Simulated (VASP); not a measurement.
# CaF2 (Fm-3m) in VASP: a series of runs

CaF2 is run at these levels: LDA, PBEsol; tasks: single point.

All numbers are computed with VASP 6.6.1; they aren't measurements. Logs are shortened: lines on timing, memory, paths and dates and some standing lists are left out, and cuts for length are marked.

**1. The cell of the first run**

It takes space group Fm-3m (No. 225, cubic). The conventional cell has a = 5.534 Å, b = 5.534 Å, c = 5.534 Å, α = 90.00°, β = 90.00°, γ = 90.00°. Within 3.2 Å of Ca (site symmetry m-3m) lie 8 F at 2.40 Å. F (site symmetry -43m) has 4 Ca at 2.40 Å and 6 F at 2.77 Å within 3.2 Å.

**2. Single point, LDA (14.12 Å³/atom)**

INCAR reads:

```
SYSTEM = CaF2
ALGO = Normal ; EDIFF = 1E-6
ENCUT = 600 ; GGA_COMPAT = .FALSE.
ISIF = 2 ; ISMEAR = -1
LASPH = .TRUE. ; LCHARG = .FALSE.
LREAL = .FALSE. ; LWAVE = .FALSE.
NBANDS = 19 ; NELM = 120
PREC = Accurate ; SIGMA = 0.05
```

KPOINTS reads:

```
k-points
0
G
  8 8 8
  0 0 0
```

POSCAR reads:

```
CaF2
1.0
    0.0000000000      2.7669383318      2.7669383318
    2.7669383318      0.0000000000      2.7669383318
    2.7669383318      2.7669383318      0.0000000000
Ca F
1 2
Direct
    0.0000000000      0.0000000000      0.0000000000
    0.7500000000      0.7500000000      0.7500000000
    0.2500000000      0.2500000000      0.2500000000
```

Potentials or basis: VASP PAW LDA potentials, release 64 (Ca_sv, F).

Launch:

```bash
cat potpaw_LDA.64/Ca_sv/POTCAR potpaw_LDA.64/F/POTCAR > POTCAR
mpirun -np 1 vasp_std > vasp.out
```

OUTCAR:

```text
SYSTEM = CaF2
   EDIFF = 1E-6
   ENCUT = 600
   ISIF = 2
   ISMEAR = -1
   LASPH = .TRUE.
   LREAL = .FALSE.
   NELM = 120
   PREC = Accurate

 ion  position               nearest neighbor table
   1  0.000  0.000  0.000-   2 2.40   2 2.40   3 2.40   3 2.40   3 2.40   3 2.40   2 2.40   2 2.40

   2  0.750  0.750  0.750-   1 2.40   1 2.40   1 2.40   1 2.40
   3  0.250  0.250  0.250-   1 2.40   1 2.40   1 2.40   1 2.40

  LATTYP: Found a face centered cubic cell.
 ALAT       =     5.5338766636

  Lattice vectors:

 A1 = (   0.0000000000,   2.7669383318,   2.7669383318)
 A2 = (   2.7669383318,   0.0000000000,   2.7669383318)
 A3 = (   2.7669383318,   2.7669383318,   0.0000000000)

Analysis of symmetry for initial positions (statically):
=====================================================================
 Subroutine PRICEL returns:
 Original cell was already a primitive cell.

 Routine SETGRP: Setting up the symmetry group for a
 face centered cubic supercell.

 Subroutine GETGRP returns: Found 48 space group operations
 (whereof 48 operations were pure point group operations)
 out of a pool of 48 trial point group operations.

The static configuration has the point symmetry O_h .

Analysis of symmetry for dynamics (positions and initial velocities):
=====================================================================
 Subroutine PRICEL returns:
 Original cell was already a primitive cell.

 Routine SETGRP: Setting up the symmetry group for a
 face centered cubic supercell.

 Subroutine GETGRP returns: Found 48 space group operations
 (whereof 48 operations were pure point group operations)
 out of a pool of 48 trial point group operations.

The dynamic configuration has the point symmetry O_h .

 Subroutine INISYM returns: Found 48 space group operations
 (whereof 48 operations are pure point group operations),
 and found     1 'primitive' translations

----------------------------------------------------------------------------------------

                                     Primitive cell

  volume of cell :      42.3671

  direct lattice vectors                    reciprocal lattice vectors
     0.000000000  2.766938332  2.766938332    -0.180705148  0.180705148  0.180705148
     2.766938332  0.000000000  2.766938332     0.180705148 -0.180705148  0.180705148
     2.766938332  2.766938332  0.000000000     0.180705148  0.180705148 -0.180705148

  length of vectors
     3.913041715  3.913041715  3.913041715     0.312990497  0.312990497  0.312990497

  position of ions in fractional coordinates (direct lattice)
     0.000000000  0.000000000  0.000000000
     0.750000000  0.750000000  0.750000000
     0.250000000  0.250000000  0.250000000

  ion indices of the primitive-cell ions
   primitive index   ion index
                 1           1
                 2           2
                 3           3

----------------------------------------------------------------------------------------

 KPOINTS: k-points

Automatic generation of k-mesh.
 Grid dimensions read from file:
 generate k-points for:    8    8    8

 Generating k-lattice:

  Cartesian coordinates                     Fractional coordinates (reciprocal lattice)
    -0.022588143  0.022588143  0.022588143     0.125000000  0.000000000  0.000000000
     0.022588143 -0.022588143  0.022588143     0.000000000  0.125000000  0.000000000
     0.022588143  0.022588143 -0.022588143     0.000000000  0.000000000  0.125000000

  Length of vectors
     0.039123812  0.039123812  0.039123812

  Shift w.r.t. Gamma in fractional coordinates (k-lattice)
     0.000000000  0.000000000  0.000000000

 Subroutine IBZKPT returns following result:
 ===========================================

 Found     29 irreducible k-points:

 Following reciprocal coordinates:
            Coordinates               Weight
  0.000000  0.000000  0.000000      1.000000
  0.125000  0.000000  0.000000      8.000000
  0.250000  0.000000  0.000000      8.000000
  0.375000  0.000000  0.000000      8.000000
  0.500000  0.000000  0.000000      4.000000
  0.125000  0.125000  0.000000      6.000000
[... 16 lines left out ...]
  0.500000  0.250000  0.125000     48.000000
 -0.375000  0.250000  0.125000     24.000000
 [... further k-points ...]
   k-points           NKPTS =     29   k-points in BZ     NKDIM =     29   number of bands    NBANDS=     19
   number of dos      NEDOS =    301   number of ions     NIONS =      3
   total plane-waves  NPLWV =  32768
   dimension x,y,z NGX =    32 NGY =   32 NGZ =   32
   dimension x,y,z NGXF=    64 NGYF=   64 NGZF=   64
   ions per type =               1   2
   NGX,Y,Z   is equivalent  to a cutoff of  13.60, 13.60, 13.60 a.u.
   NGXF,Y,Z  is equivalent  to a cutoff of  27.19, 27.19, 27.19 a.u.
 SYSTEM =  CaF2
   PREC   = accura    normal or accurate (medium, high low for compatibility)
   ISTART =      0    job   : 0-new  1-cont  2-samecut
   ICHARG =      2    charge: 1-file 2-atom 10-const
   ISPIN  =      1    spin polarized calculation?
   LNONCOLLINEAR =      F non collinear calculations
   LSORBIT =      F    spin-orbit coupling
   LASPH  =      T    aspherical Exc in radial PAW
   ENCUT  =  600.0 eV  44.10 Ry    6.64 a.u.   7.82  7.82  7.82*2*pi/ulx,y,z
   NELM   =    120;   NELMIN=  2; NELMDL= -5     # of ELM steps
   EDIFF  = 0.1E-05   stopping-criterion for ELM
   LREAL  =      F    real-space projection
   EDIFFG = 0.1E-04   stopping-criterion for IOM
   NSW    =      0    number of steps for IOM
   IBRION =     -1    ionic relax: 0-MD 1-quasi-New 2-CG
   NFREE  =      0    steps in history (QN), initial steepest desc. (CG)
   ISIF   =      2    stress and relaxation
   ISYM   =      2    0-nonsym 1-usesym 2-fastsym
   POTIM  = 0.5000    time-step for ionic-motion
   TEBEG  =    0.0;   TEEND  =   0.0 temperature during run
   PSTRESS=    0.0 pullay stress
   NELECT =      24.0000    total number of electrons
   NUPDOWN=      -1.0000    fix difference up-down
   EMIN   =  10.00;   EMAX   =-10.00  energy-range for DOS
   EFERMI =   0.00;   METHOD = LEGACY
   ISMEAR =    -1;   SIGMA  =   0.05  broadening in eV -4-tet -1-fermi 0-gaus
   EFERMI_NEDOS =   21; number of points for ismear=-14 and -15
   IALGO  =     38    algorithm
   IMIX   =      4    mixing-type and parameters
     AMIX     =   0.40;   BMIX     =  1.00
     AMIX_MAG =   1.60;   BMIX_MAG =  1.00
  volume/ion in A,a.u.               =      14.12        95.30
  Fermi-wavevector in a.u.,A,eV,Ry     =   1.354573  2.559772 24.964897  1.834868
  Thomas-Fermi vector in A             =   2.481733
   LORBIT       =      0    0 simple, 1 ext, 2 COOP (PROOUT), +10 PAW based schemes
   GGA     = CA    functional components
   LHFCALC =     F    Hartree Fock is set to
   AEXX    =    0.0000 exact exchange contribution
   IVDW    =     0    specifies the selected vdW correction
   LEPSILON=     F    determine dielectric tensor
   LRPA    =     F    only Hartree local field effects (RPA)
 non-spin polarized calculation
  energy-cutoff  :      600.00
  volume of cell :       42.37
 maximum number of plane-waves:      1428
   NGX = 15   NGY = 15   NGZ = 15

 number of electron      24.0000010 magnetization

 Free energy of the ion-electron system (eV)
  ---------------------------------------------------
  ext. energy  EPLUGINS =         0.00000000
  ---------------------------------------------------
  free energy    TOTEN  =       -18.88972526 eV

  energy without entropy =      -18.88972526  energy(sigma->0) =      -18.88972526

 E-fermi :  -0.4686     XC(G=0): -10.1765

 val. band max:       -1.5683451874   @ k =   0.5000   0.5000   0.0000
 cond. band min:       5.1132753959   @ k =   0.0000   0.0000   0.0000
 fundamental gap:      6.6816205832
 Fermi energy:        -0.4685656738

 k-point     1 :       0.0000    0.0000    0.0000
  band No.  band energies     occupation
      1     -37.1851      2.00000
      2     -21.0023      2.00000
      3     -20.2443      2.00000
      4     -18.4259      2.00000
      5     -18.4259      2.00000
      6     -18.4259      2.00000
[... 11 lines left out ...]
     18       9.3219      0.00000
     19      14.5992      0.00000

 k-point     2 :       0.1250    0.0000    0.0000
  band No.  band energies     occupation
      1     -37.1807      2.00000
      2     -21.0457      2.00000
      3     -20.2829      2.00000
      4     -18.4316      2.00000
      5     -18.4316      2.00000
      6     -18.3530      2.00000
[... 11 lines left out ...]
     18       9.2853      0.00000
     19      13.8819      0.00000

 k-point     3 :       0.2500    0.0000    0.0000
  band No.  band energies     occupation
      1     -37.1702      2.00000
      2     -21.1199      2.00000
      3     -20.4086      2.00000
      4     -18.4452      2.00000
      5     -18.4452      2.00000
      6     -18.1714      2.00000
[... 11 lines left out ...]
     18       9.1966      0.00000
     19      12.6109      0.00000

 k-point     4 :       0.3750    0.0000    0.0000
  band No.  band energies     occupation
      1     -37.1597      2.00000
      2     -21.1526      2.00000
      3     -20.5746      2.00000
      4     -18.4587      2.00000
      5     -18.4587      2.00000
      6     -17.9866      2.00000
[... 407 lines left out ...]
     18       9.2807      0.00000
     19      13.0915      0.00000

 k-point    23 :       0.5000    0.2500    0.1250
  band No.  band energies     occupation
      1     -37.1539      2.00000
      2     -21.1425      2.00000
      3     -20.7064      2.00000
      4     -18.4804      2.00000
      5     -18.3020      2.00000
      6     -18.0195      2.00000
[... 11 lines left out ...]
     18       9.8127      0.00000
     19      12.4099      0.00000

 k-point    24 :      -0.3750    0.2500    0.1250
  band No.  band energies     occupation
      1     -37.1503      2.00000
      2     -21.0800      2.00000
      3     -20.8440      2.00000
      4     -18.4873      2.00000
      5     -18.2555      2.00000
      6     -17.9954      2.00000
[... 11 lines left out ...]
     18      10.3985      0.00000
     19      11.8388      0.00000

 [... further k-points ...]

------------------------ aborting loop because EDIFF is reached ----------------------------------------

  FORCE on cell =-STRESS in cart. coord.  units (eV):
  Direction    XX          YY          ZZ          XY          YZ          ZX
  --------------------------------------------------------------------------------------
  -------------------------------------------------------------------------------------
  Total       -2.3125293     -2.3125293     -2.3125293     -0.0000000      0.0000000      0.0000000
  in kB      -87.4519275    -87.4519275    -87.4519275     -0.0000000      0.0000000      0.0000000
  external PRESSURE =     -87.4519275 kB  Pullay stress =       0.0000000 kB

 VOLUME and BASIS-vectors are now :
 -----------------------------------------------------------------------------
  energy-cutoff  :      600.00
  volume of cell :       42.37
      direct lattice vectors                 reciprocal lattice vectors
     0.000000000  2.766938332  2.766938332    -0.180705148  0.180705148  0.180705148
     2.766938332  0.000000000  2.766938332     0.180705148 -0.180705148  0.180705148
     2.766938332  2.766938332  0.000000000     0.180705148  0.180705148 -0.180705148

 POSITION                                       TOTAL-FORCE (eV/Angst)
 -----------------------------------------------------------------------------------
      0.00000      0.00000      0.00000        -0.000000      0.000000     -0.000000
      4.15041      4.15041      4.15041         0.000000      0.000000      0.000000
      1.38347      1.38347      1.38347        -0.000000     -0.000000     -0.000000
 -----------------------------------------------------------------------------------
    total drift:                                0.000000     -0.000000      0.000000

  FREE ENERGIE OF THE ION-ELECTRON SYSTEM (eV)
  ---------------------------------------------------
  free  energy   TOTEN  =       -18.8897252593 eV

  energy  without entropy=      -18.8897252592  energy(sigma->0) =      -18.88972526
```

Wall time 36 s (1 thread of Intel Xeon 8259CL, shared host); peak memory 0.17 GiB.

Results:

* Free energy: -18.8897 eV
* Pressure: -8.7 GPa
* Band gap on the k mesh: 6.68 eV (least direct gap 6.94 eV)

Caveat: the cell stands under tension. A k mesh can miss the band edges.

**3. Single point, PBEsol (13.85 Å³/atom)**

This run uses another cell than the first one, of 13.85 Å³/atom.

INCAR reads:

```
PREC = Accurate
ENCUT = 600
EDIFF = 1E-6
ISMEAR = -1
SIGMA = 0.05
LREAL = F
LASPH = T
NELM = 120
ALGO = Normal
ISIF = 2
LWAVE = F
LCHARG = F
GGA = PS
NBANDS = 19
GGA_COMPAT = F
```

KPOINTS reads:

```
regular mesh
0
Gamma
  8 8 8
```

POSCAR reads:

```
CaF2
1.0
    0.0000000000      2.7490866198      2.7490866198
    2.7490866198      0.0000000000      2.7490866198
    2.7490866198      2.7490866198      0.0000000000
Ca F
1 2
Direct
    0.0000000000      0.0000000000      0.0000000000
    0.7500000000      0.7500000000      0.7500000000
    0.2500000000      0.2500000000      0.2500000000
```

Potentials or basis: VASP PAW PBE potentials, release 64 (Ca_sv, F).

Launch:

```bash
cat potpaw_PBE.64/Ca_sv/POTCAR potpaw_PBE.64/F/POTCAR > POTCAR
mpirun -np 1 vasp_std > vasp.out
```

Wall time 39 s (1 thread of Intel Xeon 8259CL, shared host); peak memory 0.18 GiB.

It converged, with:

* Free energy: -17.8921 eV
* Pressure: -3.2 GPa
* Band gap on the k mesh: 6.98 eV (least direct gap 7.24 eV)

Levels at points of the mesh, in eV from the valence-band top:
```tsv
k point	band 10	band 11	band 12	band 13	band 14	band 15
(0.00, 0.00, 0.00)	-0.26	-0.26	-0.26	6.98	9.05	9.05
(0.50, 0.00, 0.00)	-1.23	-0.83	-0.83	9.26	9.26	9.58
(0.50, 0.50, 0.00)	-0.36	-0.36	0.00	7.97	9.36	9.97
```

Caveat: the cell stands under tension; the PAW data sets were made with another functional, which shifts forces and pressure a little. A k mesh can miss the band edges.
